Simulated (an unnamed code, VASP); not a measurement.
# One calculation of Al2Cu, two programs

File INCAR:

```
PREC = Accurate
ENCUT = 520
EDIFF = 1E-6
ISMEAR = 0
SIGMA = 0.15
LREAL = F
LASPH = T
NELM = 100
ALGO = Fast
ISIF = 2
LWAVE = F
LCHARG = F
GGA = PE
NBANDS = 16
```

The input KPOINTS:

```
regular mesh
0
Gamma
  10 10 14
```

Contents of POSCAR:

```
Al2Cu
1.0
    4.3135000000      0.0000000000      0.0000000000
    0.0000000000      4.3135000000      0.0000000000
    0.0000000000      0.0000000000      2.8078000000
Al Cu
2 1
Direct
    0.5000000000      0.0000000000      0.5000000000
    0.0000000000      0.5000000000      0.5000000000
    0.0000000000      0.0000000000      0.0000000000
```

Input for the unnamed code:

```yaml
crystal:
  lattice:
    - [4.3135, 0.0, 0.0]
    - [0.0, 4.3135, 0.0]
    - [0.0, 0.0, 2.8078]
  atoms:
    - { symbol: Al, position: [0.5, 0.0, 0.5] }
    - { symbol: Al, position: [0.0, 0.5, 0.5] }
    - { symbol: Cu, position: [0.0, 0.0, 0.0] }
basis:
  ecutwfc: 520.0
kpoints:
  mp_grid: { grid: [10, 10, 14] }
hamiltonian:
  xc: pbe
  pseudopotentials: { kind: paw, paw: { folder: soft_1 } }
scf:
  occupations: { method: gaussian, width: 0.15 }
output:
  forces: true
  stress: true
  eigenvalues: true
```

Alike in both runs: task single point; functional PBE; k mesh 10 × 10 × 14; occupations gaussian, width 0.15 eV; no spin polarisation.

```csv
,VASP,unnamed code
version,VASP 6.6.1,unnamed code
potentials or method,"VASP PAW PBE potentials, release 64 (Al, Cu)","scalar-relativistic, plane waves, PAW"
plane-wave cutoff (eV),520,520
valence electrons in the cell,17,25
```

The unnamed code gave:

```
gap on the k mesh at the Fermi level (eV)                     : none
pressure (GPa)                                                : -4.4
traceless stress, the component that is largest in VASP (GPa) : 1.98
```

**Question.** What did VASP give for the same quantities?

**Answer.** gap on the k mesh at the Fermi level (eV): none; pressure (GPa): -4.3; traceless stress, the component that is largest in VASP (GPa): 1.90.

A gap of «none» marks a metal or a gap that the smearing closes. VASP's potentials hold 17 valence electrons a cell and the unnamed code's 25, so a difference there can come from the potentials and not from the codes.

Time and hardware:

- unnamed code: 12 s of wall time on 2 threads of an Arm Neoverse N1, started by `dft run input.yaml --threads 2 --pin off --max-ram 4096MiB --backend cpu --events-out ev --progress --plain --runs-dir out`.

Each run was timed once on a shared host, so it is rough. A run may also have computed things that aren't shown. The unnamed code was a development build. These times show the scale of the cost.
